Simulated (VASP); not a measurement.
A run of VASP 6.6.1 is set up as follows.

INCAR

```
SYSTEM = RbAgBr2
PREC     = Accurate       ! precision mode
ENCUT    = 520            ! plane-wave cutoff, eV
EDIFF    = 1E-6           ! SCF threshold, eV
ISMEAR   = 0              ! smearing method
SIGMA    = 0.01           ! smearing width, eV
LREAL    = .FALSE.        ! projectors in reciprocal space
LASPH    = .TRUE.         ! aspherical terms in the spheres
NELM     = 60             ! most SCF steps
ALGO     = Normal         ! electronic algorithm
ISIF     = 2              ! what is computed and relaxed
LWAVE    = .FALSE.        ! write WAVECAR
LCHARG   = .TRUE.         ! write CHGCAR
GGA      = PE             ! functional
LELF     = .TRUE.         ! ELF
LVHAR    = .TRUE.       
NBANDS   = 25             ! bands
```

The input KPOINTS:

```
Automatic mesh
0
G
  6 6 6
  0 0 0
```

The input POSCAR:

```
RbAgBr2
1.0
    2.2943633227      1.3246512820      7.5206335649
   -2.2943633227      1.3246512820      7.5206335649
    0.0000000000     -2.6493025639      7.5206335649
Rb Ag Br
1 1 2
Direct
    1.0000000000      0.0000000000      0.0000000000
    0.5000000000      0.5000000000      0.5000000000
    0.2333955512      0.2333955512      0.2333955512
    0.7666044488      0.7666044488      0.7666044488
```

Potentials or basis: VASP PAW PBE potentials, release 64 (Rb_sv, Ag, Br).

The run is started by

```console
$ cat potpaw_PBE.64/Rb_sv/POTCAR potpaw_PBE.64/Ag/POTCAR potpaw_PBE.64/Br/POTCAR > POTCAR
$ mpirun -np 1 vasp_std > vasp.out
```

Problem. Estimate the band gap on the k mesh.

Solution. 2.13 eV (least direct gap 2.22 eV).

Problem. Predict the largest force.

Solution. 0.030 eV/Å.

Forces on the atoms (eV/Å):
```
Rb   0.000  0.000  0.000
Ag   0.000  0.000  0.000
Br   0.000  0.000 -0.030
Br   0.000  0.000  0.030
```

A k mesh can miss the band edges.

The PBE single point behind this (4 atoms in its input) took 2.8 min (wall time) on one MPI rank of virtual AMD Turin. The host was shared, so the time is rough.
